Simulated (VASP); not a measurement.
A run of VASP 6.6.1 is set up as follows.

Contents of INCAR:

```
PREC     = Accurate       # precision mode
ENCUT    = 500            # plane-wave cutoff, eV
EDIFF    = 1E-6           # SCF threshold, eV
ISMEAR   = -1             # smearing method
SIGMA    = 0.05           # smearing width, eV
LREAL    = False          # projectors in reciprocal space
LASPH    = True           # aspherical terms in the spheres
NELM     = 120            # most SCF steps
ALGO     = Normal         # electronic algorithm
ISIF     = 2              # what is computed and relaxed
LWAVE    = False          # write WAVECAR
LCHARG   = False          # write CHGCAR
GGA      = PS             # functional
NBANDS   = 16             # bands
GGA_COMPAT= False
```

The input KPOINTS:

```
Automatic mesh
0
Gamma
  8 8 5
```

The input POSCAR:

```
Te
1.0
    4.3361642347      0.0000000000      0.0000000000
   -2.1680821174      3.7552283822      0.0000000000
    0.0000000000      0.0000000000      5.9326525748
Te
3
Direct
    0.2832894161      0.0000000000      0.3333333333
    0.0000000000      0.2832894161      0.6666666667
    0.7167105839      0.7167105839      1.0000000000
```

Potentials or basis: VASP PAW PBE potentials, release 64 (Te).

The run is started by

```bash
$ cat potpaw_PBE.64/Te/POTCAR > POTCAR
$ mpirun -np 1 vasp_std > vasp.out
```

(1) Predict the pressure.

(2) What does it give for the band gap on the k mesh?

(3) Predict the largest force.

Results:

(1) 0.0 GPa.

(2) 0.47 eV (least direct gap 0.63 eV).

(3) 0.015 eV/Å.

Caveat: the PAW data sets were made with another functional, which shifts forces and pressure a little; spin-orbit coupling is left out, which moves the levels of the heavy elements.

Time and hardware: the PBEsol single point behind this (3 atoms in its input) took 38 s of wall time on one MPI rank of Intel Xeon 8481C. The host was shared, so the time is rough.
